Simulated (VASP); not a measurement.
# Tc (P6_3/mmc) in VASP: single point with PBEsol

Aim: the single point of Tc with PBEsol.

Everything below comes from runs of VASP 6.6.1. Logs are shortened: lines on timing, memory, paths and dates and some standing lists are left out, and cuts for length are marked.

## (1) The cell of the first run

It takes space group P6_3/mmc (No. 194, hexagonal). Conventional cell: a = 2.724 Å, b = 2.724 Å, c = 4.359 Å, α = 90.00°, β = 90.00°, γ = 120.00°. Tc (site symmetry -6m2) has 12 Tc at 2.69 to 2.72 Å within 3.5 Å.

## (2) Single point, PBEsol

File INCAR:

```
ALGO     = Normal         # electronic algorithm
EDIFF    = 1E-6           # SCF threshold, eV
ENCUT    = 500            # plane-wave cutoff, eV
GGA      = PS             # functional
GGA_COMPAT= F            
ISIF     = 2              # what is computed and relaxed
ISMEAR   = -1             # smearing method
LASPH    = T              # aspherical terms in the spheres
LCHARG   = F              # write CHGCAR
LREAL    = F              # projectors in reciprocal space
LWAVE    = F              # write WAVECAR
NBANDS   = 20             # bands
NELM     = 120            # most SCF steps
PREC     = Accurate       # precision mode
SIGMA    = 0.05           # smearing width, eV
```

File KPOINTS:

```
k-points
0
Gamma
  14 14 8
```

File POSCAR:

```
Tc
1.0
    2.7236508226      0.0000000000      0.0000000000
   -1.3618254113      2.3587508034      0.0000000000
    0.0000000000      0.0000000000      4.3586482457
Tc
2
Direct
    0.3333333333      0.6666666667      0.2500000000
    0.6666666667      0.3333333333      0.7500000000
```

Potentials or basis: VASP PAW PBE potentials, release 64 (Tc_pv).

Started as:

```sh
> cat potpaw_PBE.64/Tc_pv/POTCAR > POTCAR
> mpirun -np 1 vasp_std > vasp.out
```

OUTCAR:

```text
EDIFF = 1E-6
   ENCUT = 500
   GGA = PS
   ISIF = 2
   ISMEAR = -1
   LASPH = T
   LREAL = F
   NELM = 120
   PREC = Accurate

 ion  position               nearest neighbor table
   1  0.333  0.667  0.250-   2 2.69   2 2.69   2 2.69   2 2.69   2 2.69   2 2.69
   2  0.667  0.333  0.750-   1 2.69   1 2.69   1 2.69   1 2.69   1 2.69   1 2.69

  LATTYP: Found a hexagonal cell.
 ALAT       =     2.7236508226
 C/A-ratio  =     1.6002962676

  Lattice vectors:

 A1 = (   2.7236508226,   0.0000000000,   0.0000000000)
 A2 = (  -1.3618254113,   2.3587508034,   0.0000000000)
 A3 = (   0.0000000000,   0.0000000000,   4.3586482457)

Analysis of symmetry for initial positions (statically):
=====================================================================
 Subroutine PRICEL returns:
 Original cell was already a primitive cell.

 Routine SETGRP: Setting up the symmetry group for a
 hexagonal supercell.

 Subroutine GETGRP returns: Found 24 space group operations
 (whereof 12 operations were pure point group operations)
 out of a pool of 24 trial point group operations.

The static configuration has the point symmetry D_3d.
 The point group associated with its full space group is D_6h.

Analysis of symmetry for dynamics (positions and initial velocities):
=====================================================================
 Subroutine PRICEL returns:
 Original cell was already a primitive cell.

 Routine SETGRP: Setting up the symmetry group for a
 hexagonal supercell.

 Subroutine GETGRP returns: Found 24 space group operations
 (whereof 12 operations were pure point group operations)
 out of a pool of 24 trial point group operations.

The dynamic configuration has the point symmetry D_3d.
 The point group associated with its full space group is D_6h.

 Subroutine INISYM returns: Found 24 space group operations
 (whereof 12 operations are pure point group operations),
 and found     1 'primitive' translations

----------------------------------------------------------------------------------------

                                     Primitive cell

  volume of cell :      28.0018

  direct lattice vectors                    reciprocal lattice vectors
     2.723650823  0.000000000  0.000000000     0.367154259  0.211976610  0.000000000
    -1.361825411  2.358750803  0.000000000     0.000000000  0.423953221  0.000000000
     0.000000000  0.000000000  4.358648246     0.000000000  0.000000000  0.229428929

  length of vectors
     2.723650823  2.723650823  4.358648246     0.423953221  0.423953221  0.229428929

  position of ions in fractional coordinates (direct lattice)
     0.333333333  0.666666667  0.250000000
     0.666666667  0.333333333  0.750000000

  ion indices of the primitive-cell ions
   primitive index   ion index
                 1           1
                 2           2

----------------------------------------------------------------------------------------

 KPOINTS: k-points

Automatic generation of k-mesh.
 Grid dimensions read from file:
 generate k-points for:   14   14    8

 Generating k-lattice:

  Cartesian coordinates                     Fractional coordinates (reciprocal lattice)
     0.026225304  0.015141186  0.000000000     0.071428571  0.000000000  0.000000000
     0.000000000  0.030282373  0.000000000     0.000000000  0.071428571  0.000000000
     0.000000000  0.000000000  0.028678616     0.000000000  0.000000000  0.125000000

  Length of vectors
     0.030282373  0.030282373  0.028678616

  Shift w.r.t. Gamma in fractional coordinates (k-lattice)
     0.000000000  0.000000000  0.000000000

 Subroutine IBZKPT returns following result:
 ===========================================

 Found    120 irreducible k-points:

 Following reciprocal coordinates:
            Coordinates               Weight
  0.000000  0.000000  0.000000      1.000000
  0.071429 -0.000000  0.000000      6.000000
  0.142857 -0.000000  0.000000      6.000000
  0.214286 -0.000000  0.000000      6.000000
  0.285714 -0.000000  0.000000      6.000000
  0.357143 -0.000000  0.000000      6.000000
[... 16 lines left out ...]
  0.285714  0.285714  0.000000      6.000000
  0.357143  0.285714  0.000000      6.000000
 [... further k-points ...]
   k-points           NKPTS =    120   k-points in BZ     NKDIM =    120   number of bands    NBANDS=     20
   number of dos      NEDOS =    301   number of ions     NIONS =      2
   total plane-waves  NPLWV =  12800
   dimension x,y,z NGX =    20 NGY =   20 NGZ =   32
   dimension x,y,z NGXF=    40 NGYF=   40 NGZF=   64
   ions per type =               2
   NGX,Y,Z   is equivalent  to a cutoff of  12.21, 12.21, 12.21 a.u.
   NGXF,Y,Z  is equivalent  to a cutoff of  24.42, 24.42, 24.41 a.u.
 SYSTEM =  unknown system
   PREC   = accura    normal or accurate (medium, high low for compatibility)
   ISTART =      0    job   : 0-new  1-cont  2-samecut
   ICHARG =      2    charge: 1-file 2-atom 10-const
   ISPIN  =      1    spin polarized calculation?
   LNONCOLLINEAR =      F non collinear calculations
   LSORBIT =      F    spin-orbit coupling
   LASPH  =      T    aspherical Exc in radial PAW
   ENCUT  =  500.0 eV  36.75 Ry    6.06 a.u.   4.97  4.97  7.95*2*pi/ulx,y,z
   NELM   =    120;   NELMIN=  2; NELMDL= -5     # of ELM steps
   EDIFF  = 0.1E-05   stopping-criterion for ELM
   LREAL  =      F    real-space projection
   EDIFFG = 0.1E-04   stopping-criterion for IOM
   NSW    =      0    number of steps for IOM
   IBRION =     -1    ionic relax: 0-MD 1-quasi-New 2-CG
   NFREE  =      0    steps in history (QN), initial steepest desc. (CG)
   ISIF   =      2    stress and relaxation
   ISYM   =      2    0-nonsym 1-usesym 2-fastsym
   POTIM  = 0.5000    time-step for ionic-motion
   TEBEG  =    0.0;   TEEND  =   0.0 temperature during run
   PSTRESS=    0.0 pullay stress
   NELECT =      26.0000    total number of electrons
   NUPDOWN=      -1.0000    fix difference up-down
   EMIN   =  10.00;   EMAX   =-10.00  energy-range for DOS
   EFERMI =   0.00;   METHOD = LEGACY
   ISMEAR =    -1;   SIGMA  =   0.05  broadening in eV -4-tet -1-fermi 0-gaus
   EFERMI_NEDOS =   21; number of points for ismear=-14 and -15
   IALGO  =     38    algorithm
   IMIX   =      4    mixing-type and parameters
     AMIX     =   0.40;   BMIX     =  1.00
     AMIX_MAG =   1.60;   BMIX_MAG =  1.00
  volume/ion in A,a.u.               =      14.00        94.48
  Fermi-wavevector in a.u.,A,eV,Ry     =   1.597120  3.018119 34.705630  2.550792
  Thomas-Fermi vector in A             =   2.694776
   LORBIT       =      0    0 simple, 1 ext, 2 COOP (PROOUT), +10 PAW based schemes
   GGA     = PS    functional components
   LHFCALC =     F    Hartree Fock is set to
   AEXX    =    0.0000 exact exchange contribution
   IVDW    =     0    specifies the selected vdW correction
   LEPSILON=     F    determine dielectric tensor
   LRPA    =     F    only Hartree local field effects (RPA)
 non-spin polarized calculation
  energy-cutoff  :      500.00
  volume of cell :       28.00
 maximum number of plane-waves:       733
 NGX is ok and might be reduce to    20

 number of electron      26.0000002 magnetization

 Free energy of the ion-electron system (eV)
  ---------------------------------------------------
  ext. energy  EPLUGINS =         0.00000000
  ---------------------------------------------------
  free energy    TOTEN  =       -22.54056525 eV

  energy without entropy =      -22.52392505  energy(sigma->0) =      -22.53224515

 E-fermi :  12.8563     XC(G=0): -14.0704

 val. band max:       12.8534448717   @ k =   0.2857   0.0714   0.5000
 cond. band min:      12.8584994484   @ k =   0.2143  -0.0000   0.2500
 fundamental gap:      0.0050545767
 Fermi energy:        12.8563012072

 k-point     1 :       0.0000    0.0000    0.0000
  band No.  band energies     occupation
      1     -26.5682      2.00000
      2     -25.3723      2.00000
      3     -25.3723      2.00000
      4     -25.1699      2.00000
      5     -25.1699      2.00000
      6     -25.1241      2.00000
[... 12 lines left out ...]
     19      24.2442      0.00000
     20      27.1779      0.00000

 k-point     2 :       0.0714   -0.0000    0.0000
  band No.  band energies     occupation
      1     -26.5458      2.00000
      2     -25.4231      2.00000
      3     -25.3889      2.00000
      4     -25.2226      2.00000
      5     -25.1768      2.00000
      6     -25.1336      2.00000
[... 12 lines left out ...]
     19      24.2208      0.00000
     20      27.5779      0.00000

 k-point     3 :       0.1429   -0.0000    0.0000
  band No.  band energies     occupation
      1     -26.4808      2.00000
      2     -25.5651      2.00000
      3     -25.4342      2.00000
      4     -25.3675      2.00000
      5     -25.1972      2.00000
      6     -25.1625      2.00000
[... 12 lines left out ...]
     19      24.1135      0.00000
     20      28.5592      0.00000

 k-point     4 :       0.2143   -0.0000    0.0000
  band No.  band energies     occupation
      1     -26.3797      2.00000
      2     -25.7695      2.00000
      3     -25.5695      2.00000
      4     -25.4969      2.00000
      5     -25.2285      2.00000
      6     -25.2112      2.00000
[... 12 lines left out ...]
     19      23.8969      0.00000
     20      28.7460      0.00000

 k-point     5 :       0.2857   -0.0000    0.0000
  band No.  band energies     occupation
      1     -26.2534      2.00000
      2     -25.9954      2.00000
      3     -25.7851      2.00000
      4     -25.5640      2.00000
      5     -25.2790      2.00000
      6     -25.2651      2.00000
[... 12 lines left out ...]
     19      23.6346      0.00000
     20      26.9084      0.00000

 k-point     6 :       0.3571   -0.0000    0.0000
  band No.  band energies     occupation
      1     -26.1971      2.00000
      2     -26.1180      2.00000
      3     -25.9725      2.00000
      4     -25.6225      2.00000
      5     -25.3613      2.00000
      6     -25.2991      2.00000
[... 12 lines left out ...]
     19      23.8269      0.00000
     20      24.8482      0.00000

 k-point     7 :       0.4286   -0.0000    0.0000
  band No.  band energies     occupation
      1     -26.3355      2.00000
      2     -26.0989      2.00000
      3     -26.0000      2.00000
      4     -25.6622      2.00000
      5     -25.4426      2.00000
      6     -25.3231      2.00000
[... 12 lines left out ...]
     19      24.3518      0.00000
     20      25.0457      0.00000
[... 277 lines left out ...]
 k-point    20 :       0.2143    0.2143    0.0000
  band No.  band energies     occupation
      1     -26.0797      2.00000
      2     -26.0795      2.00000
      3     -26.0310      2.00000
      4     -25.6621      2.00000
      5     -25.4591      2.00000
      6     -25.3859      2.00000
[... 12 lines left out ...]
     19      24.6525      0.00000
     20      25.0028      0.00000

 k-point    21 :       0.2857    0.2143    0.0000
  band No.  band energies     occupation
      1     -26.1936      2.00000
      2     -26.0574      2.00000
      3     -25.9535      2.00000
      4     -25.7721      2.00000
      5     -25.5396      2.00000
      6     -25.4756      2.00000
[... 12 lines left out ...]
     19      24.0997      0.00000
     20      24.8513      0.00000

 k-point    22 :       0.3571    0.2143    0.0000
  band No.  band energies     occupation
      1     -26.2575      2.00000
      2     -26.0397      2.00000
      3     -25.8663      2.00000
      4     -25.8529      2.00000
      5     -25.5823      2.00000
      6     -25.5560      2.00000
[... 12 lines left out ...]
     19      23.2008      0.00000
     20      25.8173      0.00000

 k-point    23 :       0.2857    0.2857    0.0000
  band No.  band energies     occupation
      1     -26.2028      2.00000
      2     -26.0437      2.00000
      3     -25.8748      2.00000
      4     -25.8351      2.00000
      5     -25.6560      2.00000
      6     -25.5707      2.00000
[... 12 lines left out ...]
     19      22.4749      0.00000
     20      26.1738      0.00000

 k-point    24 :       0.3571    0.2857    0.0000
  band No.  band energies     occupation
      1     -26.2043      2.00000
      2     -25.9784      2.00000
      3     -25.9659      2.00000
      4     -25.7569      2.00000
      5     -25.7053      2.00000
      6     -25.6405      2.00000
[... 12 lines left out ...]
     19      21.8090      0.00000
     20      27.2418      0.00000

 [... further k-points ...]

------------------------ aborting loop because EDIFF is reached ----------------------------------------

  FORCE on cell =-STRESS in cart. coord.  units (eV):
  Direction    XX          YY          ZZ          XY          YZ          ZX
  --------------------------------------------------------------------------------------
  -------------------------------------------------------------------------------------
  Total       -0.1342530     -0.1342530     -0.1501348      0.0000000      0.0000000     -0.0000000
  in kB       -7.6815570     -7.6815570     -8.5902661      0.0000000      0.0000000     -0.0000000
  external PRESSURE =      -7.9844600 kB  Pullay stress =       0.0000000 kB

 VOLUME and BASIS-vectors are now :
 -----------------------------------------------------------------------------
  energy-cutoff  :      500.00
  volume of cell :       28.00
      direct lattice vectors                 reciprocal lattice vectors
     2.723650823  0.000000000  0.000000000     0.367154259  0.211976610  0.000000000
    -1.361825411  2.358750803  0.000000000     0.000000000  0.423953221  0.000000000
     0.000000000  0.000000000  4.358648246     0.000000000  0.000000000  0.229428929

 POSITION                                       TOTAL-FORCE (eV/Angst)
 -----------------------------------------------------------------------------------
     -0.00000      1.57250      1.08966        -0.000000      0.000000      0.000000
      1.36183      0.78625      3.26899         0.000000     -0.000000      0.000000
 -----------------------------------------------------------------------------------
    total drift:                               -0.000000      0.000000     -0.000000

  FREE ENERGIE OF THE ION-ELECTRON SYSTEM (eV)
  ---------------------------------------------------
  free  energy   TOTEN  =       -22.5405652537 eV

  energy  without entropy=      -22.5239250528  energy(sigma->0) =      -22.53224515
```

It took 45 s on 1 thread of Intel Xeon 8481C, shared host; peak memory 0.17 GiB.

Results:

```yaml
Free_energy: -22.5406 eV
Pressure: -0.8 GPa
Band_gap_on_the_k_mesh: zero (bands 13 and 14 overlap by 3.47 eV)
```

Stress tensor (GPa, compression positive):
```
-0.77  0.00  0.00
 0.00 -0.77  0.00
 0.00  0.00 -0.86
```

Caveat: the PAW data sets were made with another functional, which shifts forces and pressure a little.
